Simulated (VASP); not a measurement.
Crystal: LaSb.

```
La Sb
1.0
     0.00000    3.63697    3.63697
     3.63697    0.00000    3.63697
     3.63697    3.63697    0.00000
La Sb
1 1
Direct
  0.00000 0.00000 0.00000
  0.25000 0.25000 0.25000
```

Base run:

* Program: VASP 6.6.1
* Functional: PBE-based screened hybrid with 30 % exact exchange
* Potentials or basis: VASP PAW PBE potentials, release 64 (La, Sb)
* Cutoff: 400 eV
* k mesh: 4 × 4 × 4
* Occupations: gaussian, width 0.01 eV
* Spin: no spin polarisation

Its results: band gap on the k mesh 1.81 eV; pressure -0.4 GPa.

Question: The run is repeated on the same cell with these changes: functional from PBE-based screened hybrid with 30 % exact exchange to PBE; cutoff from 400 eV to 500 eV. What comes out?

Answer: Band gap on the k mesh 1.30 eV; pressure 0.1 GPa.

Caveats: the structure was generated, so it needn't be the stable form of LaSb; spin-orbit coupling is left out, which moves the levels of the heavy elements; the PAW data sets were made with another functional, which shifts forces and pressure a little (at least some runs).

A k mesh can miss the band edges.

Run times: of two timed runs behind this (inputs of 2 atoms), the shorter took 34 s of wall time and the longer 10 min, on one MPI rank of Intel Xeon 8481C. For example: PBE single point, 34 s. Launch command: `mpirun -np 1 vasp_std > vasp.out`. The hosts were shared, so the times are rough.
